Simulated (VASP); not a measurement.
A run of VASP 6.6.1 is set up as follows.

INCAR

```
SYSTEM = W
ALGO = Normal ; EDIFF = 1E-6
ENCUT = 500 ; GGA = PE
GGA_COMPAT = .FALSE. ; ISIF = 2
ISMEAR = 0 ; LASPH = .TRUE.
LCHARG = .FALSE. ; LREAL = .FALSE.
LWAVE = .FALSE. ; NBANDS = 13
NELM = 120 ; PREC = Accurate
SIGMA = 0.1
```

File KPOINTS:

```
k-points
0
G
  8 8 8
  0 0 0
```

POSCAR

```
W
1.0
   -1.5926102179      1.5926102179      1.5926102179
    1.5926102179     -1.5926102179      1.5926102179
    1.5926102179      1.5926102179     -1.5926102179
W
1
Direct
    0.0000000000      0.0000000000      0.0000000000
```

Potentials or basis: VASP PAW PBE potentials, release 64 (W_sv).

Command:

```console
$ cat potpaw_PBE.64/W_sv/POTCAR > POTCAR
$ mpirun -np 1 vasp_std > vasp.out
```

What does it give for the pressure?

0.4 GPa.

What does it give for the band gap on the k mesh?

Zero (bands 7 and 8 overlap by 6.23 eV).

Caveat: spin-orbit coupling is left out, which moves the levels of the heavy elements.

The PBE single point behind this took 6.6 s (wall time) on one MPI rank of Intel Xeon (Emerald Rapids). The host was shared with other jobs.
